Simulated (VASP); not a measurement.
Here is a VASP 6.6.1 calculation.

INCAR

```
SYSTEM = O
ALGO     = Normal         ! electronic algorithm
EDIFF    = 1E-6           ! SCF threshold, eV
ENCUT    = 600            ! plane-wave cutoff, eV
GGA      = PE             ! functional
GGA_COMPAT= .False.      
ISIF     = 2              ! what is computed and relaxed
ISMEAR   = -1             ! smearing method
LASPH    = .True.         ! aspherical terms in the spheres
LCHARG   = .True.         ! write CHGCAR
LELF     = .True.         ! ELF
LREAL    = .False.        ! projectors in reciprocal space
LVHAR    = .True.       
LWAVE    = .False.        ! write WAVECAR
NBANDS   = 13             ! bands
NELM     = 120            ! most SCF steps
PREC     = Accurate       ! precision mode
SIGMA    = 0.05           ! smearing width, eV
```

Contents of KPOINTS:

```
k-points
0
Gamma
  14 14 14
  0 0 0
```

The input POSCAR:

```
O
1.0
    0.0000000000      1.9077285278      1.9077285278
    1.9077285278      0.0000000000      1.9077285278
    1.9077285278      1.9077285278      0.0000000000
O
2
Direct
   -0.1250000000     -0.1250000000     -0.1250000000
    0.1250000000      0.1250000000      0.1250000000
```

Potentials or basis: VASP PAW PBE potentials, release 64 (O).

Command:

```sh
$ cat potpaw_PBE.64/O/POTCAR > POTCAR
$ mpirun -np 1 vasp_std > vasp.out
```

Task: Estimate the pressure.

Result: 125.8 GPa.

Task: Predict the band gap on the k mesh.

Result: Zero (bands 6 and 7 overlap by 1.90 eV).

Caveat: the cell stands under pressure.

Time and hardware: the PBE single point behind this (2 atoms in its input) needed 15 s of wall time on one MPI rank of Intel Xeon (Emerald Rapids). The host was shared, so the time is rough.
